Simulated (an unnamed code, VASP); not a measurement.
**SnTe: VASP beside the unnamed code**

```xyz
2
Lattice="3.1291 -3.1646 0.0000 3.1291 3.1646 0.0000 0.0000 0.0000 3.1801" Properties=species:S:1:pos:R:3 pbc="T T T"
Sn    3.1291    0.0000    0.0000
Te    0.0000    0.0000    0.0000
```

Alike in both runs: functional PBE; k mesh 4 × 4 × 4; occupations gaussian, width 0.1 eV; no spin polarisation.

The unnamed code relaxed the structure, and its values are those at the end. VASP's run is a single point on that final structure, the one shown.

```csv
,VASP,unnamed code
version,VASP 6.6.1,unnamed code
potentials or method,"VASP PAW PBE potentials, release 64 (Sn_d, Te)","scalar-relativistic, plane waves, PAW"
plane-wave cutoff (eV),520,420
valence electrons in the cell,20,30
```

```tsv
	VASP	unnamed code	unnamed code less VASP
gap on the k mesh at the Fermi level (eV)	none	none	-
pressure (GPa)	0.0	0.1	+0.03
```

A gap of «none» marks a metal or a gap that the smearing closes. VASP's potentials hold 20 valence electrons a cell and the unnamed code's 30, so a difference there can come from the potentials and not from the codes.

The k mesh is coarse, so the values compare programs but aren't converged. Spin-orbit coupling is off throughout.

Time and hardware:

|  | VASP | unnamed code |
| --- | --- | --- |
| wall time | not given | 14 s |
| run on | 1 core | 1 thread |
| processor | Intel Xeon 8259CL | Intel Xeon 6975P-C (Granite Rapids) |
| launch command | `mpirun -np 1 vasp_std > vasp.out` | `dft run input.yaml --threads 1 --pin off --max-ram 2560MiB --backend cpu --events-out ev --progress --plain --runs-dir out` |

Each time is that of a single run on a host shared with other jobs, which can slow it. The unnamed code's time covers its whole relaxation, of 15 steps. The unnamed code was a development build.
